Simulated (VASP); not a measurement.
# BeB: single point with PBE

The system is BeB.

```
Be B
1.0
     1.96139    0.00000    0.00000
    -0.98069    1.69861    0.00000
     0.00000    0.00000    5.06949
Be B
1 1
Direct
  0.00000 0.00000 0.50000
  0.00000 0.00000 0.00000
```

```yaml
Program: VASP 6.6.1
Task: single point
Functional: PBE
Potentials_or_basis: VASP PAW PBE potentials, release 64 (Be, B)
Cutoff: 600 eV
k_mesh: 33 × 33 × 10
Occupations: methfessel-paxton, width 0.1 eV
Spin: no spin polarisation
Dipole_correction: no
Further_INCAR_settings: ALGO = Normal; EDIFF = 1e-06; NBANDS = 10
```

| Item | Value |
| --- | --- |
| Pressure | 0.0 GPa |
| Band gap on the k mesh | zero (an odd number of electrons rules out a gap without spin polarisation) |

Stress tensor (GPa, compression positive):
```
-0.06  0.00  0.00
 0.00 -0.06  0.00
 0.00  0.00  0.02
```

Levels at points of the mesh, in eV from the Fermi level:
```csv
k point,band 1,band 2,band 3,band 4,band 5,band 6,band 7
"(0.00, 0.00, 0.00)",-14.10,-7.06,-6.49,4.08,12.21,17.12,17.12
"(0.00, 0.00, 0.50)",-13.98,-9.01,-1.76,-0.83,17.12,17.12,19.39
```

It took 57 s on 1 thread of Intel Xeon 8481C, with other jobs on the host, peak memory 0.24 GiB.

Caveat: an odd number of electrons without spin polarisation forces a metal; a magnetic or distorted state may lie lower.
